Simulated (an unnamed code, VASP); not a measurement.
# Mg2Ga2O3 in VASP and in the unnamed code

```
Mg Ga O
1.0
     3.03085   -4.77766    0.00000
     3.03085    4.77766    0.00000
     0.00000    0.00000    2.94683
Mg Ga O
2 2 3
Direct
  0.72410 0.27590 0.50000
  0.27590 0.72410 0.50000
  0.78482 0.78482 0.00000
  0.21518 0.21518 0.00000
  0.00000 0.50000 0.00000
  0.50000 0.00000 0.00000
  0.50000 0.50000 0.50000
```

Change from the starting cell: elements ordered on the sites of the KF type, Mg/Ga on K and O/vacancy on F (Cmmm, No. 65).

Alike in both runs: functional PBE; k mesh 6 × 6 × 10; occupations gaussian, width 0.1 eV; no spin polarisation.

The unnamed code relaxed the structure, and its values are those at the end. VASP's run is a single point on that final structure, the one shown.

|  | VASP | unnamed code |
| --- | --- | --- |
| version | VASP 6.6.1 | unnamed code |
| potentials or method | VASP PAW PBE potentials, release 64 (Mg, Ga_d, O) | scalar-relativistic, plane waves, PAW |
| plane-wave cutoff (eV) | 520 | 420 |
| valence electrons in the cell | 48 | 64 |

```csv
,VASP,unnamed code,unnamed code less VASP
gap on the k mesh at the Fermi level (eV),none,none,-
pressure (GPa),-0.2,0.0,+0.21
rms of the force components (eV/Å),0.008,0.000,-0.0081
```

A gap of «none» marks a metal or a gap that the smearing closes. VASP's potentials hold 48 valence electrons a cell and the unnamed code's 64, so a difference there can come from the potentials and not from the codes.

Time and hardware:

|  | VASP | unnamed code |
| --- | --- | --- |
| wall time | not given | 61 s |
| run on | 1 core | 1 thread |
| processor | AMD EPYC 9R45 (Zen 5) | Intel Xeon 6975P-C (Granite Rapids) |
| launch command | `mpirun -np 1 vasp_std > vasp.out` | `dft run input.yaml --threads 1 --pin off --max-ram 2560MiB --backend cpu --events-out ev --progress --plain --runs-dir out` |

Each time is that of a single run on a shared host, so it is rough. The unnamed code's time covers its whole relaxation, of 8 steps. The unnamed code was a development build. These times show the scale of the cost.
